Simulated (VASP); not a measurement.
# C (R-3m) in VASP: further runs

C is run at these levels: LDA; tasks: single point.

Program: VASP 6.6.1. These are calculated values, not measurements. Logs are shortened: lines on timing, memory, paths and dates and some standing lists are left out, and cuts for length are marked.

### 1 The cell of the first run

It takes space group R-3m (No. 166, trigonal). Conventional cell: a = 2.522 Å, b = 2.522 Å, c = 6.110 Å, α = 90.00°, β = 90.00°, γ = 120.00°. C (site symmetry 3m) has 4 C at 1.53 to 1.54 Å within 2.0 Å.

### 2 Single point, LDA

The input, INCAR:

```
SYSTEM = C
PREC = Accurate
ENCUT = 600
EDIFF = 1E-6
ISMEAR = 0
SIGMA = 0.01
LREAL = .FALSE.
LASPH = .TRUE.
NELM = 120
ALGO = Normal
ISIF = 2
LWAVE = .FALSE.
LCHARG = .FALSE.
NBANDS = 11
GGA_COMPAT = .FALSE.
```

The input, KPOINTS:

```
Automatic mesh
0
G
  9 9 9
  0 0 0
```

The input, POSCAR:

```
C
1.0
   -0.0130905857      1.7703143325      1.7703143325
    1.7703143325     -0.0130905857      1.7703143325
    1.7703143325      1.7703143325     -0.0130905857
C
2
Direct
   -0.0000942542     -0.0000942542     -0.0000942542
    0.2500942542      0.2500942542      0.2500942542
```

Potentials or basis: VASP PAW LDA potentials, release 64 (C).

Started as:

```bash
cat potpaw_LDA.64/C/POTCAR > POTCAR
mpirun -np 1 vasp_std > vasp.out
```

OUTCAR:

```text
SYSTEM = C
   PREC = Accurate
   ENCUT = 600
   EDIFF = 1E-6
   ISMEAR = 0
   LREAL = .FALSE.
   LASPH = .TRUE.
   NELM = 120
   ISIF = 2

 ion  position               nearest neighbor table
   1  1.000  1.000  1.000-   2 1.53   2 1.54   2 1.54   2 1.54
   2  0.250  0.250  0.250-   1 1.53   1 1.54   1 1.54   1 1.54

  LATTYP: Found a trigonal (rhomboedric) cell.
 ALAT       =     2.5036367618
 COS(alpha) =     0.4925920349

  Lattice vectors:

 A1 = (  -0.0130905857,   1.7703143325,   1.7703143325)
 A2 = (   1.7703143325,  -0.0130905857,   1.7703143325)
 A3 = (   1.7703143325,   1.7703143325,  -0.0130905857)

Analysis of symmetry for initial positions (statically):
=====================================================================
 Subroutine PRICEL returns:
 Original cell was already a primitive cell.

 Routine SETGRP: Setting up the symmetry group for a
 trigonal (rhombohedral) supercell.

 Subroutine GETGRP returns: Found 12 space group operations
 (whereof  6 operations were pure point group operations)
 out of a pool of 12 trial point group operations.

The static configuration has the point symmetry C_3v.
 The point group associated with its full space group is D_3d.

Analysis of symmetry for dynamics (positions and initial velocities):
=====================================================================
 Subroutine PRICEL returns:
 Original cell was already a primitive cell.

 Routine SETGRP: Setting up the symmetry group for a
 trigonal (rhombohedral) supercell.

 Subroutine GETGRP returns: Found 12 space group operations
 (whereof  6 operations were pure point group operations)
 out of a pool of 12 trial point group operations.

The dynamic configuration has the point symmetry C_3v.
 The point group associated with its full space group is D_3d.

 Subroutine INISYM returns: Found 12 space group operations
 (whereof  6 operations are pure point group operations),
 and found     1 'primitive' translations

----------------------------------------------------------------------------------------

                                     Primitive cell

  volume of cell :      11.2195

  direct lattice vectors                    reciprocal lattice vectors
    -0.013090586  1.770314332  1.770314332    -0.279322161  0.281402995  0.281402995
     1.770314332 -0.013090586  1.770314332     0.281402995 -0.279322161  0.281402995
     1.770314332  1.770314332 -0.013090586     0.281402995  0.281402995 -0.279322161

  length of vectors
     2.503636762  2.503636762  2.503636762     0.486205883  0.486205883  0.486205883

  position of ions in fractional coordinates (direct lattice)
     0.999905746  0.999905746  0.999905746
     0.250094254  0.250094254  0.250094254

  ion indices of the primitive-cell ions
   primitive index   ion index
                 1           1
                 2           2

----------------------------------------------------------------------------------------

 KPOINTS: Automatic mesh

Automatic generation of k-mesh.
 Grid dimensions read from file:
 generate k-points for:    9    9    9

 Generating k-lattice:

  Cartesian coordinates                     Fractional coordinates (reciprocal lattice)
    -0.031035796  0.031266999  0.031266999     0.111111111  0.000000000  0.000000000
     0.031266999 -0.031035796  0.031266999     0.000000000  0.111111111  0.000000000
     0.031266999  0.031266999 -0.031035796     0.000000000  0.000000000  0.111111111

  Length of vectors
     0.054022876  0.054022876  0.054022876

  Shift w.r.t. Gamma in fractional coordinates (k-lattice)
     0.000000000  0.000000000  0.000000000

 Subroutine IBZKPT returns following result:
 ===========================================

 Found     85 irreducible k-points:

 Following reciprocal coordinates:
            Coordinates               Weight
  0.000000  0.000000  0.000000      1.000000
  0.111111  0.000000  0.000000      6.000000
  0.222222  0.000000  0.000000      6.000000
  0.333333  0.000000  0.000000      6.000000
  0.444444  0.000000  0.000000      6.000000
  0.111111  0.111111  0.000000      6.000000
[... 16 lines left out ...]
 -0.333333  0.333333  0.000000      6.000000
  0.444444  0.444444  0.000000      6.000000
 [... further k-points ...]
   k-points           NKPTS =     85   k-points in BZ     NKDIM =     85   number of bands    NBANDS=     11
   number of dos      NEDOS =    301   number of ions     NIONS =      2
   total plane-waves  NPLWV =   8000
   dimension x,y,z NGX =    20 NGY =   20 NGZ =   20
   dimension x,y,z NGXF=    40 NGYF=   40 NGZF=   40
   ions per type =               2
   NGX,Y,Z   is equivalent  to a cutoff of  13.28, 13.28, 13.28 a.u.
   NGXF,Y,Z  is equivalent  to a cutoff of  26.56, 26.56, 26.56 a.u.
 SYSTEM =  C
   PREC   = accura    normal or accurate (medium, high low for compatibility)
   ISTART =      0    job   : 0-new  1-cont  2-samecut
   ICHARG =      2    charge: 1-file 2-atom 10-const
   ISPIN  =      1    spin polarized calculation?
   LNONCOLLINEAR =      F non collinear calculations
   LSORBIT =      F    spin-orbit coupling
   LASPH  =      T    aspherical Exc in radial PAW
   ENCUT  =  600.0 eV  44.10 Ry    6.64 a.u.   5.00  5.00  5.00*2*pi/ulx,y,z
   NELM   =    120;   NELMIN=  2; NELMDL= -5     # of ELM steps
   EDIFF  = 0.1E-05   stopping-criterion for ELM
   LREAL  =      F    real-space projection
   EDIFFG = 0.1E-04   stopping-criterion for IOM
   NSW    =      0    number of steps for IOM
   IBRION =     -1    ionic relax: 0-MD 1-quasi-New 2-CG
   NFREE  =      0    steps in history (QN), initial steepest desc. (CG)
   ISIF   =      2    stress and relaxation
   ISYM   =      2    0-nonsym 1-usesym 2-fastsym
   POTIM  = 0.5000    time-step for ionic-motion
   TEBEG  =    0.0;   TEEND  =   0.0 temperature during run
   PSTRESS=    0.0 pullay stress
   NELECT =       8.0000    total number of electrons
   NUPDOWN=      -1.0000    fix difference up-down
   EMIN   =  10.00;   EMAX   =-10.00  energy-range for DOS
   EFERMI =   0.00;   METHOD = LEGACY
   ISMEAR =     0;   SIGMA  =   0.01  broadening in eV -4-tet -1-fermi 0-gaus
   EFERMI_NEDOS =   21; number of points for ismear=-14 and -15
   IALGO  =     38    algorithm
   IMIX   =      4    mixing-type and parameters
     AMIX     =   0.40;   BMIX     =  1.00
     AMIX_MAG =   1.60;   BMIX_MAG =  1.00
  volume/ion in A,a.u.               =       5.61        37.86
  Fermi-wavevector in a.u.,A,eV,Ry     =   1.462562  2.763841 29.104053  2.139088
  Thomas-Fermi vector in A             =   2.578761
   LORBIT       =      0    0 simple, 1 ext, 2 COOP (PROOUT), +10 PAW based schemes
   GGA     = CA    functional components
   LHFCALC =     F    Hartree Fock is set to
   AEXX    =    0.0000 exact exchange contribution
   IVDW    =     0    specifies the selected vdW correction
   LEPSILON=     F    determine dielectric tensor
   LRPA    =     F    only Hartree local field effects (RPA)
 non-spin polarized calculation
 Gauss-broadening in eV      SIGMA  =   0.01
  energy-cutoff  :      600.00
  volume of cell :       11.22
 maximum number of plane-waves:       383
   NGX =  9   NGY =  9   NGZ =  9

 number of electron       7.9999999 magnetization

 Free energy of the ion-electron system (eV)
  ---------------------------------------------------
  ext. energy  EPLUGINS =         0.00000000
  ---------------------------------------------------
  free energy    TOTEN  =       -20.24514529 eV

  energy without entropy =      -20.24514529  energy(sigma->0) =      -20.24514529

 E-fermi :   9.9653     XC(G=0): -13.5529

 val. band max:        9.9034328797   @ k =   0.0000   0.0000   0.0000
 cond. band min:      14.0307750520   @ k =   0.3333   0.3333   0.0000
 fundamental gap:      4.1273421724
 Fermi energy:         9.9653039294

 k-point     1 :       0.0000    0.0000    0.0000
  band No.  band energies     occupation
      1     -11.5817      2.00000
      2       9.8734      2.00000
      3       9.8734      2.00000
      4       9.9034      2.00000
      5      15.3533      0.00000
      6      15.3533      0.00000
      7      15.6593      0.00000
      8      23.7029      0.00000
      9      29.0364      0.00000
     10      36.6412      0.00000
     11      36.6412      0.00000

 k-point     2 :       0.1111    0.0000    0.0000
  band No.  band energies     occupation
      1     -11.2399      2.00000
      2       7.8604      2.00000
      3       9.3409      2.00000
      4       9.3688      2.00000
      5      16.0584      0.00000
      6      16.2868      0.00000
      7      16.5956      0.00000
      8      23.9140      0.00000
      9      29.5467      0.00000
     10      33.6347      0.00000
     11      33.8071      0.00000

 k-point     3 :       0.2222    0.0000    0.0000
  band No.  band energies     occupation
      1     -10.2211      2.00000
      2       4.2078      2.00000
      3       8.3711      2.00000
      4       8.3885      2.00000
      5      17.3036      0.00000
      6      17.5142      0.00000
      7      18.0021      0.00000
      8      24.4791      0.00000
      9      30.3197      0.00000
     10      32.1959      0.00000
     11      32.4824      0.00000
[... 267 lines left out ...]
 k-point    23 :      -0.3333    0.3333    0.0000
  band No.  band energies     occupation
      1      -4.1247      2.00000
      2      -0.9533      2.00000
      3       0.3748      2.00000
      4       5.2156      2.00000
      5      16.3275      0.00000
      6      22.8087      0.00000
      7      23.2532      0.00000
      8      25.0763      0.00000
      9      26.7139      0.00000
     10      33.6953      0.00000
     11      34.5085      0.00000

 k-point    24 :       0.4444    0.4444    0.0000
  band No.  band energies     occupation
      1      -4.5360      2.00000
      2      -0.9635      2.00000
      3       3.5600      2.00000
      4       3.7187      2.00000
      5      14.1860      0.00000
      6      15.3114      0.00000
      7      26.2863      0.00000
      8      26.3123      0.00000
      9      32.5851      0.00000
     10      33.2344      0.00000
     11      42.6161      0.00000

 [... further k-points ...]

------------------------ aborting loop because EDIFF is reached ----------------------------------------

  FORCE on cell =-STRESS in cart. coord.  units (eV):
  Direction    XX          YY          ZZ          XY          YZ          ZX
  --------------------------------------------------------------------------------------
  -------------------------------------------------------------------------------------
  Total       -0.5294603     -0.5294603     -0.5294603      0.2965950      0.2965950      0.2965950
  in kB      -75.6088030    -75.6088030    -75.6088030     42.3548186     42.3548186     42.3548186
  external PRESSURE =     -75.6088030 kB  Pullay stress =       0.0000000 kB

 VOLUME and BASIS-vectors are now :
 -----------------------------------------------------------------------------
  energy-cutoff  :      600.00
  volume of cell :       11.22
      direct lattice vectors                 reciprocal lattice vectors
    -0.013090586  1.770314332  1.770314332    -0.279322161  0.281402995  0.281402995
     1.770314332 -0.013090586  1.770314332     0.281402995 -0.279322161  0.281402995
     1.770314332  1.770314332 -0.013090586     0.281402995  0.281402995 -0.279322161

 POSITION                                       TOTAL-FORCE (eV/Angst)
 -----------------------------------------------------------------------------------
      3.52721      3.52721      3.52721        -0.003568     -0.003568     -0.003568
      0.88222      0.88222      0.88222         0.003568      0.003568      0.003568
 -----------------------------------------------------------------------------------
    total drift:                               -0.000000     -0.000000     -0.000000

  FREE ENERGIE OF THE ION-ELECTRON SYSTEM (eV)
  ---------------------------------------------------
  free  energy   TOTEN  =       -20.2451452876 eV

  energy  without entropy=      -20.2451452876  energy(sigma->0) =      -20.24514529
```

Run time: 9.4 s. Hardware: 1 thread of Intel Xeon 8481C, shared host; peak memory 0.12 GiB.

What came out:

```yaml
Free_energy: -20.2451 eV
Pressure: -7.6 GPa
Largest_force: 0.006 eV/Å
Band_gap_on_the_k_mesh: 4.13 eV (least direct gap 5.45 eV)
```

Forces on the atoms (eV/Å):
```
C   -0.004 -0.004 -0.004
C    0.004  0.004  0.004
```

Caveat: the cell stands under tension. A k mesh can miss the band edges.

(Continued in part 2 of 2.)
